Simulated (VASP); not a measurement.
ScCd:

```
CELL_PARAMETERS angstrom
3.52626 0.00000 0.00000
0.00000 3.52626 0.00000
0.00000 0.00000 3.52626
ATOMIC_POSITIONS crystal
Sc 0.50000 0.50000 0.50000
Cd 0.00000 0.00000 0.00000
```

```yaml
Program: VASP 6.6.1
Task: relaxation of cell and atoms
Functional: PBEsol
Dispersion: D3(BJ)
Potentials_or_basis: VASP PAW PBE potentials, release 64 (Sc_sv, Cd)
Cutoff: 500 eV
k_mesh: 8 × 8 × 8, shifted
Occupations: fermi-dirac, width 0.1 eV
Spin: no spin polarisation
```

At the start: pressure -5.6 GPa; volume 21.92 Å³/atom.

Q: Where does the relaxation end?

A: Over 3 steps the energy falls by 31.0 meV/atom and the volume is 20.27 Å³/atom (-7.6 %); space group Pm-3m (No. 221, to 0.1 Å) before and after.

Step by step:
```
step  energy change (eV)  largest force (eV/Å)  pressure (GPa)  volume (Å³)
   1              0.0000                0.0000           -5.58        43.85
   2             -0.0492                0.0000            3.11        39.18
   3             -0.0620                0.0000            0.02        40.53
```

Final structure:
```
Sc Cd
1.0
     3.43511    0.00000    0.00000
     0.00000    3.43511    0.00000
     0.00000    0.00000    3.43511
Sc Cd
1 1
Direct
  0.50000 0.50000 0.50000
  0.00000 0.00000 0.00000
```

Caveat: the PAW data sets were made with another functional, which shifts forces and pressure a little.

The PBEsol+D3(BJ) cell relaxation behind this (2 atoms in its input) took 46 s of wall time on one MPI rank of Intel Xeon 8481C. Command: `mpirun -np 1 vasp_std > vasp.out`. The host was shared with other jobs, which can slow a run.
